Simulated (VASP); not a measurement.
Mo, 4 atoms in the cell. The cell holds a slab with vacuum, 4 atoms: a = 3.249 Å, b = 3.249 Å, c = 26.667 Å, α = 90.00°, β = 90.00°, γ = 90.00°. 

```yaml
Program: VASP 6.6.1
Task: single point
Functional: PBE
Potentials_or_basis: VASP PAW PBE potentials, release 64 (Mo_sv)
Cutoff: 400 eV
k_mesh: 10 × 10 × 1
Occupations: methfessel-paxton, width 0.1 eV
Spin: no spin polarisation
Dipole_correction: yes
Further_INCAR_settings: ALGO = Normal; EDIFF = 1e-06; NBANDS = 36; NELMDL = -8
```

Potentials or basis: VASP PAW PBE potentials, release 64 (Mo_sv).

Run with:

```console
$ cat potpaw_PBE.64/Mo_sv/POTCAR > POTCAR
$ mpirun -np 1 vasp_std > vasp.out
```

Hardware: 1 thread of Intel Xeon 8481C, on a shared host.

Problem. Estimate the wall time of this run.

Solution. Run time: 4.6 min on 1 thread of Intel Xeon 8481C, on a shared host, peak memory 0.36 GiB. Counts: scf iterations 30, k points 21.
